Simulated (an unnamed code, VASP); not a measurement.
## GaH in VASP and in the unnamed code

```
Ga H
1.0
     2.87137    0.00000    0.00000
     0.01695    4.57183    0.00000
     0.81041    0.04823    5.29030
Ga H
2 2
Direct
  0.97476 0.24887 0.60393
  0.02524 0.75113 0.39607
  0.41262 0.24668 0.80612
  0.58738 0.75332 0.19388
```

Change from the starting cell: the structure that the rattled cell fell into.

Alike in both runs: task relaxation of cell and atoms; functional PBE; k mesh 12 × 8 × 8; occupations gaussian, width 0.1 eV; no spin polarisation.

```csv
,VASP,unnamed code
version,VASP 6.6.1,unnamed code
potentials or method,"VASP PAW PBE potentials, release 64 (Ga_d, H)","scalar-relativistic, plane waves, PAW"
plane-wave cutoff (eV),600,420
valence electrons in the cell,28,28
```

```tsv
	VASP	unnamed code	unnamed code less VASP
gap on the k mesh at the Fermi level, each at its own relaxed structure (eV)	none	none	-
relaxed volume (Å³/atom)	17.48	17.14	-0.348
relaxed length of the cell vector where the two differ most in proportion (Å)	5.412	5.400	-0.0121
```

A gap of «none» marks a metal or a gap that the smearing closes.

Time and hardware:

|  | VASP | unnamed code |
| --- | --- | --- |
| wall time | not given | 7.1 min |
| run on | 1 core | 1 thread |
| processor | virtual AMD Turin | Arm Neoverse V1 |
| launch command | `mpirun -np 1 vasp_std > vasp.out` | `dft run input.yaml --threads 1 --pin off --max-ram 2560MiB --backend cpu --events-out ev --progress --plain --runs-dir out` |

Each run was timed once on a host shared with other jobs, which can slow it. The unnamed code's time covers its whole relaxation, of 16 steps. The unnamed code was a development build.
